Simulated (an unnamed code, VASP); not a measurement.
**Cs2Cd in VASP and in the unnamed code**

Contents of INCAR:

```
SYSTEM = Cs2Cd
  PREC = Accurate
  ENCUT = 630
  EDIFF = 1E-7
  ISMEAR = 0
  SIGMA = 0.1
  LREAL = .False.
  LASPH = .True.
  NELM = 120
  ALGO = Normal
  ISIF = 3
  LWAVE = .False.
  LCHARG = .False.
  GGA = PE
  IBRION = 2
  NSW = 90
  EDIFFG = -0.04
  GGA_COMPAT = .False.
  NELMIN = 4
```

Contents of KPOINTS:

```
Automatic mesh
0
Gamma
  4 4 4
  0 0 0
```

POSCAR

```
Cs2Cd
1.0
    0.0000000000      4.1345174900      4.1345174900
    4.1345174900      0.0000000000      4.1345174900
    4.1345174900      4.1345174900      0.0000000000
Cs Cd
2 1
Direct
    0.2500000000      0.2500000000      0.2500000000
    0.7500000000      0.7500000000      0.7500000000
    0.5000000000      0.5000000000      0.5000000000
```

Input for the unnamed code:

```yaml
crystal:
  lattice:
    - [0.0, 4.13451749, 4.13451749]
    - [4.13451749, 0.0, 4.13451749]
    - [4.13451749, 4.13451749, 0.0]
  atoms:
    - { symbol: Cs, position: [0.25, 0.25, 0.25] }
    - { symbol: Cs, position: [0.75, 0.75, 0.75] }
    - { symbol: Cd, position: [0.5, 0.5, 0.5] }
basis:
  ecutwfc: 420
kpoints:
  mp_grid: { grid: [4, 4, 4] }
hamiltonian:
  xc: pbe
scf:
  occupations: { method: gaussian, width: 0.1 }
  lower_state_search: "off"
output:
  forces: true
  stress: true
  eigenvalues: true
relax:
  adjacent_minimum: "off"
  f_tol: 0.04
  max_steps: 70
  cell: { stress_tol: 0.4 }
```

Alike in both runs: task relaxation of cell and atoms; functional PBE; k mesh 4 × 4 × 4; occupations gaussian, width 0.1 eV; no spin polarisation.

|  | VASP | unnamed code |
| --- | --- | --- |
| version | VASP 6.6.1 | unnamed code |
| potentials or method | VASP PAW PBE potentials, release 64 (Cs_sv, Cd_sv_GW) | scalar-relativistic, plane waves, PAW |
| plane-wave cutoff (eV) | 630 | 420 |
| valence electrons in the cell | 38 | 38 |

The unnamed code gave:

- gap on the k mesh at the Fermi level, each at its own relaxed structure (eV): none
- relaxed volume (Å³/atom): 68.66
- relaxed length of the cell vector where the two differ most in proportion (Å): 6.629

**Question.** What did VASP give for the same quantities?

**Answer.** gap on the k mesh at the Fermi level, each at its own relaxed structure (eV): none; relaxed volume (Å³/atom): 67.31; relaxed length of the cell vector where the two differ most in proportion (Å): 6.585.

A gap of «none» marks a metal or a gap that the smearing closes.

Neither program's run includes spin-orbit coupling. Noted on VASP's run: the volume moved by over 15 %.

Run times:

- unnamed code: 12 s of wall time on 1 thread of an Arm Neoverse V1, started by `dft run input.yaml --threads 1 --pin off --max-ram 2048MiB --backend cpu --events-out ev --progress --plain --runs-dir out`.

Each time is that of a single run on a host shared with other jobs, which can slow it. The unnamed code's time covers its whole relaxation, of 5 steps. The unnamed code was a development build. These times show the scale of the cost.
